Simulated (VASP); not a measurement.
# Co (P6_3/mmc) in VASP: single point with PBE+D3(BJ)

Aim: the single point of Co with PBE+D3(BJ).

Program: VASP 6.6.1. These are calculated values, not measurements. Logs are shortened: lines on timing, memory, paths and dates and some standing lists are left out, and cuts for length are marked.

### 1 The cell of the first run

Symmetry: P6_3/mmc, No. 194, hexagonal system. The conventional cell has a = 2.469 Å, b = 2.469 Å, c = 3.992 Å, α = 90.00°, β = 90.00°, γ = 120.00°. Within 3.2 Å of Co (site symmetry -6m2) lie 12 Co at 2.45 to 2.47 Å.

### 2 Single point, PBE+D3(BJ), collinear spin, ferromagnetic start

INCAR

```
SYSTEM = Co
ALGO = Normal
EDIFF = 1E-6
ENCUT = 690
GGA = PE
GGA_COMPAT = .False.
ISIF = 2
ISMEAR = 0
ISPIN = 2
IVDW = 12
LASPH = .True.
LCHARG = .False.
LMAXMIX = 4
LORBIT = 11
LREAL = .False.
LWAVE = .False.
MAGMOM = 1.76 1.76
NBANDS = 28
NELM = 200
PREC = Accurate
SIGMA = 0.1
```

KPOINTS

```
k-points
0
Gamma
  21 21 10
  0 0 0
```

POSCAR

```
Co
1.0
    2.4688793508      0.0000000000      0.0000000000
   -1.2344396754      2.1381122367      0.0000000000
    0.0000000000      0.0000000000      3.9922077177
Co
2
Direct
    0.3333333333      0.6666666667      0.2500000000
    0.6666666667      0.3333333333      0.7500000000
```

Potentials or basis: VASP PAW PBE potentials, release 64 (Co_sv).

The run is started by

```bash
> cat potpaw_PBE.64/Co_sv/POTCAR > POTCAR
> mpirun -np 1 vasp_std > vasp.out
```

OUTCAR:

```text
SYSTEM = Co
   EDIFF = 1E-6
   ENCUT = 690
   GGA = PE
   ISIF = 2
   ISMEAR = 0
   ISPIN = 2
   IVDW = 12
   LASPH = .True.
   LORBIT = 11
   LREAL = .False.
   NELM = 200
   PREC = Accurate
 IVDW          = 12

 ion  position               nearest neighbor table
   1  0.333  0.667  0.250-   2 2.45   2 2.45   2 2.45   2 2.45   2 2.45   2 2.45
   2  0.667  0.333  0.750-   1 2.45   1 2.45   1 2.45   1 2.45   1 2.45   1 2.45

  LATTYP: Found a hexagonal cell.
 ALAT       =     2.4688793508
 C/A-ratio  =     1.6170120733

  Lattice vectors:

 A1 = (   2.4688793508,   0.0000000000,   0.0000000000)
 A2 = (  -1.2344396754,   2.1381122367,   0.0000000000)
 A3 = (   0.0000000000,   0.0000000000,   3.9922077177)

Analysis of symmetry for initial positions (statically):
=====================================================================
 Subroutine PRICEL returns:
 Original cell was already a primitive cell.

 Routine SETGRP: Setting up the symmetry group for a
 hexagonal supercell.

 Subroutine GETGRP returns: Found 24 space group operations
 (whereof 12 operations were pure point group operations)
 out of a pool of 24 trial point group operations.

The static configuration has the point symmetry D_3d.
 The point group associated with its full space group is D_6h.

Analysis of symmetry for dynamics (positions and initial velocities):
=====================================================================
 Subroutine PRICEL returns:
 Original cell was already a primitive cell.

 Routine SETGRP: Setting up the symmetry group for a
 hexagonal supercell.

 Subroutine GETGRP returns: Found 24 space group operations
 (whereof 12 operations were pure point group operations)
 out of a pool of 24 trial point group operations.

The dynamic configuration has the point symmetry D_3d.
 The point group associated with its full space group is D_6h.

Analysis of structural, dynamic, and magnetic symmetry:
=====================================================================
 Subroutine PRICEL returns:
 Original cell was already a primitive cell.

 Routine SETGRP: Setting up the symmetry group for a
 hexagonal supercell.

 Subroutine GETGRP returns: Found 24 space group operations
 (whereof 12 operations were pure point group operations)
 out of a pool of 24 trial point group operations.

The overall configuration has the point symmetry D_3d.
 The point group associated with its full space group is D_6h.

 Subroutine INISYM returns: Found 24 space group operations
 (whereof 12 operations are pure point group operations),
 and found     1 'primitive' translations

[... 118 lines left out ...]
   LORBIT       =     11    0 simple, 1 ext, 2 COOP (PROOUT), +10 PAW based schemes
   GGA     = PE    functional components
   LHFCALC =     F    Hartree Fock is set to
   AEXX    =    0.0000 exact exchange contribution
   IVDW    =    12    specifies the selected vdW correction
   LEPSILON=     F    determine dielectric tensor
   LRPA    =     F    only Hartree local field effects (RPA)
 spin polarized calculation
 Gauss-broadening in eV      SIGMA  =   0.10
  energy-cutoff  :      690.00
  volume of cell :       21.07
 maximum number of plane-waves:       885
 NGX is ok and might be reduce to    24

 number of electron      34.0000022 magnetization       3.1613146

 Free energy of the ion-electron system (eV)
  ---------------------------------------------------
  ext. energy  EPLUGINS =         0.00000000
  ---------------------------------------------------
  free energy    TOTEN  =       -14.23691036 eV

  energy without entropy =      -14.22832104  energy(sigma->0) =      -14.23261570

 E-fermi :  12.4845     XC(G=0): -14.0890

 val. band max:       12.4838131980   @ k =   0.1429   0.0952   0.4000
 cond. band min:      12.4890197198   @ k =   0.1429   0.0476   0.2000
 fundamental gap:      0.0052065218
 Fermi energy:        12.4845410532

 spin component 1

 k-point     1 :       0.0000    0.0000    0.0000
  band No.  band energies     occupation
      1     -83.6077      1.00000
      2     -83.5434      1.00000
      3     -47.0151      1.00000
      4     -46.7038      1.00000
      5     -46.7038      1.00000
      6     -46.6509      1.00000
[... 733 lines left out ...]
     27      37.8165      0.00000
     28      38.9900      0.00000

 [... further k-points ...]

 spin component 2

 k-point     1 :       0.0000    0.0000    0.0000
  band No.  band energies     occupation
      1     -81.5790      1.00000
      2     -81.5100      1.00000
      3     -45.0514      1.00000
      4     -44.7234      1.00000
      5     -44.7234      1.00000
      6     -44.6666      1.00000
[... 733 lines left out ...]
     27      38.0291      0.00000
     28      39.4144      0.00000

 [... further k-points ...]

------------------------ aborting loop because EDIFF is reached ----------------------------------------

 Edisp (eV)   -0.85938

 E8    (eV) :    -0.3772

  FORCE on cell =-STRESS in cart. coord.  units (eV):
  Direction    XX          YY          ZZ          XY          YZ          ZX
  --------------------------------------------------------------------------------------
  -------------------------------------------------------------------------------------
  Total      -0.21780    -0.21780    -0.21700    -0.00000     0.00000     0.00000
  in kB     -16.55866   -16.55866   -16.49780    -0.00000     0.00000     0.00000
  external pressure =      -16.54 kB  Pullay stress =        0.00 kB

 VOLUME and BASIS-vectors are now :
 -----------------------------------------------------------------------------
  energy-cutoff  :      690.00
  volume of cell :       21.07
      direct lattice vectors                 reciprocal lattice vectors
     2.468879351  0.000000000  0.000000000     0.405042069  0.233851147  0.000000000
    -1.234439675  2.138112237  0.000000000     0.000000000  0.467702295  0.000000000
     0.000000000  0.000000000  3.992207718     0.000000000  0.000000000  0.250487968

 POSITION                                       TOTAL-FORCE (eV/Angst)
 -----------------------------------------------------------------------------------
     -0.00000      1.42541      0.99805         0.000000     -0.000000      0.000000
      1.23444      0.71270      2.99416        -0.000000      0.000000      0.000000
 -----------------------------------------------------------------------------------
    total drift:                               -0.000000      0.000000     -0.000000

  FREE ENERGIE OF THE ION-ELECTRON SYSTEM (eV)
  ---------------------------------------------------
  free  energy   TOTEN  =       -15.0962904943 eV

  energy  without entropy=      -15.0877011648  energy(sigma->0) =      -15.09199583

 total charge

# of ion       s       p       d       tot
------------------------------------------
    1        2.252   6.128   6.701  15.080
    2        2.252   6.128   6.701  15.080
--------------------------------------------------
tot          4.503  12.256  13.401  30.161

 magnetization (x)

# of ion       s       p       d       tot
------------------------------------------
    1       -0.005  -0.015   1.670   1.650
    2       -0.005  -0.015   1.670   1.650
--------------------------------------------------
tot         -0.010  -0.030   3.340   3.301
```

Wall time 3.8 min (1 thread of Intel Xeon Platinum 8488C (Sapphire Rapids), shared host); peak memory 0.43 GiB.

What came out:

- Free energy: -15.0963 eV
- Pressure: -1.7 GPa
- Net moment: 3.16 μB per cell
- Site moments: Co +1.65 μB
- Valence electrons inside the program's atomic spheres: Co 15.08
- Dispersion energy per atom: -0.430 eV
